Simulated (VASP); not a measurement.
# NdHf3 (P6/mmm) in VASP: single point with PBE

Aim: the single point of NdHf3 with PBE.

All numbers are computed with VASP 6.6.1; they aren't measurements. Logs are shortened: lines on timing, memory, paths and dates and some standing lists are left out, and cuts for length are marked.

## (1) The cell of the first run

It takes space group P6/mmm (No. 191, hexagonal). Conventional cell: a = 6.159 Å, b = 6.159 Å, c = 3.073 Å, α = 90.00°, β = 90.00°, γ = 120.00°. Within 4.0 Å of Nd (site symmetry 6/mmm) lie 2 Nd at 3.07 Å and 12 Hf at 3.44 Å. Hf (site symmetry mmm) has 6 Hf at 3.07 to 3.08 Å and 4 Nd at 3.44 Å within 4.0 Å.

The cell was generated, and may not be a known phase.

## (2) Single point, PBE

File INCAR:

```
SYSTEM = NdHf3
ALGO     = Normal         ! electronic algorithm
EDIFF    = 1E-6           ! SCF threshold, eV
ENCUT    = 600            ! plane-wave cutoff, eV
GGA      = PE             ! functional
GGA_COMPAT= .FALSE.      
ISIF     = 2              ! what is computed and relaxed
ISMEAR   = 0              ! smearing method
LASPH    = .TRUE.         ! aspherical terms in the spheres
LCHARG   = .TRUE.         ! write CHGCAR
LELF     = .TRUE.         ! ELF
LMAXMIX  = 6              ! l up to which the mixer works
LREAL    = .FALSE.        ! projectors in reciprocal space
LVHAR    = .TRUE.       
LWAVE    = .FALSE.        ! write WAVECAR
NBANDS   = 30             ! bands
NELM     = 200            ! most SCF steps
PREC     = Accurate       ! precision mode
SIGMA    = 0.2            ! smearing width, eV
```

File KPOINTS:

```
k-points
0
G
  5 5 4
  0 0 0
```

File POSCAR:

```
NdHf3
1.0
    6.1593322579     -0.0000000037      0.0000000000
   -3.0796661257      5.3341382075      0.0000000000
    0.0000000000      0.0000000000      3.0729654749
Nd Hf
1 3
Direct
    0.0000000000      0.0000000000      0.5000000000
    0.5000000000      0.0000000000      0.0000000000
    0.0000000000      0.5000000000      0.0000000000
    0.5000000000      0.5000000000      0.0000000000
```

Potentials or basis: VASP PAW PBE potentials, release 64 (Nd, Hf_pv).

Command:

```
$ cat potpaw_PBE.64/Nd/POTCAR potpaw_PBE.64/Hf_pv/POTCAR > POTCAR
$ mpirun -np 1 vasp_std > vasp.out
```

OUTCAR:

```text
SYSTEM = NdHf3
   EDIFF = 1E-6
   ENCUT = 600
   GGA = PE
   ISIF = 2
   ISMEAR = 0
   LASPH = .TRUE.
   LREAL = .FALSE.
   NELM = 200
   PREC = Accurate

 ion  position               nearest neighbor table
   1  0.000  0.000  0.500-   3 3.44   3 3.44   3 3.44   3 3.44   4 3.44   4 3.44   4 3.44   4 3.44
                             2 3.44   2 3.44   2 3.44   2 3.44
   2  0.500  0.000  0.000-   4 3.08   4 3.08   3 3.08   3 3.08   1 3.44   1 3.44   1 3.44   1 3.44

   3  0.000  0.500  0.000-   2 3.08   2 3.08   4 3.08   4 3.08   1 3.44   1 3.44   1 3.44   1 3.44

   4  0.500  0.500  0.000-   2 3.08   2 3.08   3 3.08   3 3.08   1 3.44   1 3.44   1 3.44   1 3.44

  LATTYP: Found a hexagonal cell.
 ALAT       =     6.1593322579
 C/A-ratio  =     0.4989121136

  Lattice vectors:

 A1 = (   6.1593322579,  -0.0000000037,   0.0000000000)
 A2 = (  -3.0796661257,   5.3341382075,   0.0000000000)
 A3 = (   0.0000000000,   0.0000000000,   3.0729654749)

Analysis of symmetry for initial positions (statically):
=====================================================================
 Subroutine PRICEL returns:
 Original cell was already a primitive cell.

 Routine SETGRP: Setting up the symmetry group for a
 hexagonal supercell.

 Subroutine GETGRP returns: Found 24 space group operations
 (whereof 24 operations were pure point group operations)
 out of a pool of 24 trial point group operations.

The static configuration has the point symmetry D_6h.

Analysis of symmetry for dynamics (positions and initial velocities):
=====================================================================
 Subroutine PRICEL returns:
 Original cell was already a primitive cell.

 Routine SETGRP: Setting up the symmetry group for a
 hexagonal supercell.

 Subroutine GETGRP returns: Found 24 space group operations
 (whereof 24 operations were pure point group operations)
 out of a pool of 24 trial point group operations.

The dynamic configuration has the point symmetry D_6h.

 Subroutine INISYM returns: Found 24 space group operations
 (whereof 24 operations are pure point group operations),
 and found     1 'primitive' translations

----------------------------------------------------------------------------------------

                                     Primitive cell

  volume of cell :     100.9614

  direct lattice vectors                    reciprocal lattice vectors
     6.159332258 -0.000000004  0.000000000     0.162355262  0.093735854  0.000000000
    -3.079666126  5.334138207  0.000000000     0.000000000  0.187471708  0.000000000
     0.000000000  0.000000000  3.072965475     0.000000000  0.000000000  0.325418560

  length of vectors
     6.159332258  6.159332258  3.072965475     0.187471708  0.187471708  0.325418560

  position of ions in fractional coordinates (direct lattice)
     0.000000000  0.000000000  0.500000000
     0.500000000  0.000000000  0.000000000
     1.000000000  0.500000000  0.000000000
     0.500000000  0.500000000  0.000000000

  ion indices of the primitive-cell ions
   primitive index   ion index
                 1           1
                 2           2
                 3           3
                 4           4

----------------------------------------------------------------------------------------

 KPOINTS: k-points

Automatic generation of k-mesh.
 Grid dimensions read from file:
 generate k-points for:    5    5    4

 Generating k-lattice:

  Cartesian coordinates                     Fractional coordinates (reciprocal lattice)
     0.032471052  0.018747171  0.000000000     0.200000000  0.000000000  0.000000000
     0.000000000  0.037494342  0.000000000     0.000000000  0.200000000  0.000000000
     0.000000000  0.000000000  0.081354640     0.000000000  0.000000000  0.250000000

  Length of vectors
     0.037494342  0.037494342  0.081354640

  Shift w.r.t. Gamma in fractional coordinates (k-lattice)
     0.000000000  0.000000000  0.000000000

 Subroutine IBZKPT returns following result:
 ===========================================

 Found     15 irreducible k-points:

 Following reciprocal coordinates:
            Coordinates               Weight
  0.000000  0.000000  0.000000      1.000000
  0.200000  0.000000  0.000000      6.000000
  0.400000  0.000000  0.000000      6.000000
  0.200000  0.200000  0.000000      6.000000
  0.400000  0.200000  0.000000      6.000000
  0.000000  0.000000  0.250000      2.000000
  0.200000  0.000000  0.250000     12.000000
  0.400000  0.000000  0.250000     12.000000
  0.200000  0.200000  0.250000     12.000000
  0.400000  0.200000  0.250000     12.000000
  0.000000  0.000000  0.500000      1.000000
  0.200000  0.000000  0.500000      6.000000
  0.400000  0.000000  0.500000      6.000000
  0.200000  0.200000  0.500000      6.000000
  0.400000  0.200000  0.500000      6.000000
   k-points           NKPTS =     15   k-points in BZ     NKDIM =     15   number of bands    NBANDS=     30
   number of dos      NEDOS =    301   number of ions     NIONS =      4
   total plane-waves  NPLWV =  70000
   dimension x,y,z NGX =    50 NGY =   50 NGZ =   28
   dimension x,y,z NGXF=   100 NGYF=  100 NGZF=   56
   ions per type =               1   3
   NGX,Y,Z   is equivalent  to a cutoff of  13.50, 13.50, 15.15 a.u.
   NGXF,Y,Z  is equivalent  to a cutoff of  26.99, 26.99, 30.30 a.u.
 SYSTEM =  NdHf3
   PREC   = accura    normal or accurate (medium, high low for compatibility)
   ISTART =      0    job   : 0-new  1-cont  2-samecut
   ICHARG =      2    charge: 1-file 2-atom 10-const
   ISPIN  =      1    spin polarized calculation?
   LNONCOLLINEAR =      F non collinear calculations
   LSORBIT =      F    spin-orbit coupling
   LASPH  =      T    aspherical Exc in radial PAW
   ENCUT  =  600.0 eV  44.10 Ry    6.64 a.u.  12.30 12.30  6.14*2*pi/ulx,y,z
   NELM   =    200;   NELMIN=  2; NELMDL= -5     # of ELM steps
   EDIFF  = 0.1E-05   stopping-criterion for ELM
   LREAL  =      F    real-space projection
[... 7 lines left out ...]
   TEBEG  =    0.0;   TEEND  =   0.0 temperature during run
   PSTRESS=    0.0 pullay stress
   NELECT =      44.0000    total number of electrons
   NUPDOWN=      -1.0000    fix difference up-down
   EMIN   =  10.00;   EMAX   =-10.00  energy-range for DOS
   EFERMI =   0.00;   METHOD = LEGACY
   ISMEAR =     0;   SIGMA  =   0.20  broadening in eV -4-tet -1-fermi 0-gaus
   EFERMI_NEDOS =   21; number of points for ismear=-14 and -15
   IALGO  =     38    algorithm
   IMIX   =      4    mixing-type and parameters
     AMIX     =   0.40;   BMIX     =  1.00
     AMIX_MAG =   1.60;   BMIX_MAG =  1.00
  volume/ion in A,a.u.               =      25.24       170.33
  Fermi-wavevector in a.u.,A,eV,Ry     =   1.241196  2.345521 20.960709  1.540569
  Thomas-Fermi vector in A             =   2.375605
   LORBIT       =      0    0 simple, 1 ext, 2 COOP (PROOUT), +10 PAW based schemes
   GGA     = PE    functional components
   LHFCALC =     F    Hartree Fock is set to
   AEXX    =    0.0000 exact exchange contribution
   IVDW    =     0    specifies the selected vdW correction
   LEPSILON=     F    determine dielectric tensor
   LRPA    =     F    only Hartree local field effects (RPA)
 non-spin polarized calculation
 Gauss-broadening in eV      SIGMA  =   0.20
  energy-cutoff  :      600.00
  volume of cell :      100.96
 maximum number of plane-waves:      3432
 NGX is ok and might be reduce to    50

 number of electron      44.0000001 magnetization

 Free energy of the ion-electron system (eV)
  ---------------------------------------------------
  ext. energy  EPLUGINS =         0.00000000
  ---------------------------------------------------
  free energy    TOTEN  =       -33.45945892 eV

  energy without entropy =      -33.08691515  energy(sigma->0) =      -33.27318704

 E-fermi :   4.5223     XC(G=0): -10.8938

 val. band max:        4.5172784048   @ k =   0.2000   0.2000   0.5000
 cond. band min:       4.5237232954   @ k =   0.2000   0.0000   0.0000
 fundamental gap:      0.0064448907
 Fermi energy:         4.5223362820

 k-point     1 :       0.0000    0.0000    0.0000
  band No.  band energies     occupation
      1     -32.1391      2.00000
      2     -26.3947      2.00000
      3     -26.1530      2.00000
      4     -26.1530      2.00000
      5     -25.7888      2.00000
      6     -25.7477      2.00000
[... 22 lines left out ...]
     29       5.8702      0.00000
     30       6.4724      0.00000

 k-point     2 :       0.2000    0.0000    0.0000
  band No.  band energies     occupation
      1     -32.1400      2.00000
      2     -26.3459      2.00000
      3     -26.1400      2.00000
      4     -26.1167      2.00000
      5     -25.8157      2.00000
      6     -25.7418      2.00000
[... 22 lines left out ...]
     29       5.7318      0.00000
     30       5.9307      0.00000

 k-point     3 :       0.4000    0.0000    0.0000
  band No.  band energies     occupation
      1     -32.1414      2.00000
      2     -26.2593      2.00000
      3     -26.0695      2.00000
      4     -26.0225      2.00000
      5     -25.9010      2.00000
      6     -25.8992      2.00000
[... 22 lines left out ...]
     29       5.2192      0.00000
     30       5.2305      0.00000

 k-point     4 :       0.2000    0.2000    0.0000
  band No.  band energies     occupation
      1     -32.1412      2.00000
      2     -26.2661      2.00000
      3     -26.1232      2.00000
      4     -26.0383      2.00000
      5     -25.9009      2.00000
      6     -25.8029      2.00000
[... 22 lines left out ...]
     29       5.2918      0.00000
     30       5.3702      0.00000

 k-point     5 :       0.4000    0.2000    0.0000
  band No.  band energies     occupation
      1     -32.1419      2.00000
      2     -26.1978      2.00000
      3     -26.0594      2.00000
      4     -26.0408      2.00000
      5     -25.9301      2.00000
      6     -25.8866      2.00000
[... 22 lines left out ...]
     29       5.1005      0.00004
     30       5.3099      0.00000
[... 229 lines left out ...]
     29       5.3496      0.00000
     30       5.5701      0.00000

 k-point    13 :       0.4000    0.0000    0.5000
  band No.  band energies     occupation
      1     -31.8421      2.00000
      2     -26.2840      2.00000
      3     -26.2379      2.00000
      4     -26.2098      2.00000
      5     -26.1902      2.00000
      6     -26.0092      2.00000
[... 22 lines left out ...]
     29       5.1898      0.00000
     30       5.9015      0.00000

 k-point    14 :       0.2000    0.2000    0.5000
  band No.  band energies     occupation
      1     -31.8421      2.00000
      2     -26.2883      2.00000
      3     -26.2337      2.00000
      4     -26.2094      2.00000
      5     -26.1956      2.00000
      6     -26.0608      2.00000
[... 22 lines left out ...]
     29       5.1726      0.00000
     30       5.5457      0.00000

 k-point    15 :       0.4000    0.2000    0.5000
  band No.  band energies     occupation
      1     -31.8420      2.00000
      2     -26.2726      2.00000
      3     -26.2507      2.00000
      4     -26.2092      2.00000
      5     -26.1309      2.00000
      6     -25.9967      2.00000
[... 22 lines left out ...]
     29       5.1032      0.00004
     30       5.3587      0.00000

------------------------ aborting loop because EDIFF is reached ----------------------------------------

  FORCE on cell =-STRESS in cart. coord.  units (eV):
  Direction    XX          YY          ZZ          XY          YZ          ZX
  --------------------------------------------------------------------------------------
  -------------------------------------------------------------------------------------
  Total       -2.0348436     -2.0348436     -3.9899593     -0.0000000     -0.0000000      0.0000000
  in kB      -32.2913382    -32.2913382    -63.3174580     -0.0000000     -0.0000000      0.0000000
  external PRESSURE =     -42.6333781 kB  Pullay stress =       0.0000000 kB

 VOLUME and BASIS-vectors are now :
 -----------------------------------------------------------------------------
  energy-cutoff  :      600.00
  volume of cell :      100.96
      direct lattice vectors                 reciprocal lattice vectors
     6.159332258 -0.000000004  0.000000000     0.162355262  0.093735854  0.000000000
    -3.079666126  5.334138207  0.000000000     0.000000000  0.187471708  0.000000000
     0.000000000  0.000000000  3.072965475     0.000000000  0.000000000  0.325418560

 POSITION                                       TOTAL-FORCE (eV/Angst)
 -----------------------------------------------------------------------------------
      0.00000      0.00000      1.53648         0.000000      0.000000      0.000000
      3.07967     -0.00000      0.00000         0.000000      0.000000      0.000000
     -1.53983      2.66707      0.00000         0.000000      0.000000      0.000000
      1.53983      2.66707      0.00000        -0.000000      0.000000      0.000000
 -----------------------------------------------------------------------------------
    total drift:                               -0.000000      0.000000     -0.000000

  FREE ENERGIE OF THE ION-ELECTRON SYSTEM (eV)
  ---------------------------------------------------
  free  energy   TOTEN  =       -33.4594589219 eV

  energy  without entropy=      -33.0869151501  energy(sigma->0) =      -33.27318704
```

Run time: 2.5 min. Hardware: 1 thread of Intel Xeon (Emerald Rapids), shared host; peak memory 0.28 GiB.

What came out:

```
Free energy            : -33.4595 eV
Pressure               : -4.3 GPa
Band gap on the k mesh : zero (bands 22 and 23 overlap by 0.45 eV)
```

Stress tensor (GPa, compression positive):
```
-3.23  0.00  0.00
 0.00 -3.23  0.00
 0.00  0.00 -6.33
```

Levels at points of the mesh, in eV from the Fermi level:
| k point | band 18 | band 19 | band 20 | band 21 | band 22 | band 23 | band 24 | band 25 | band 26 | band 27 |
| --- | --- | --- | --- | --- | --- | --- | --- | --- | --- | --- |
| (0.00, 0.00, 0.00) | -1.43 | -0.35 | -0.35 | -0.10 | -0.01 | -0.01 | 0.16 | 0.35 | 0.35 | 0.62 |
| (0.00, 0.00, 0.50) | -0.86 | -0.86 | -0.68 | -0.52 | -0.34 | -0.34 | 0.03 | 0.28 | 0.54 | 0.54 |

Caveat: the k points lie up to 0.51 Å⁻¹ apart; spin-orbit coupling is left out, which moves the levels of the heavy elements; semilocal functionals describe open f shells poorly, which spoils levels, moments and volumes. Spin polarisation is off, so any magnetic state and its effect on volume and gap are missing.
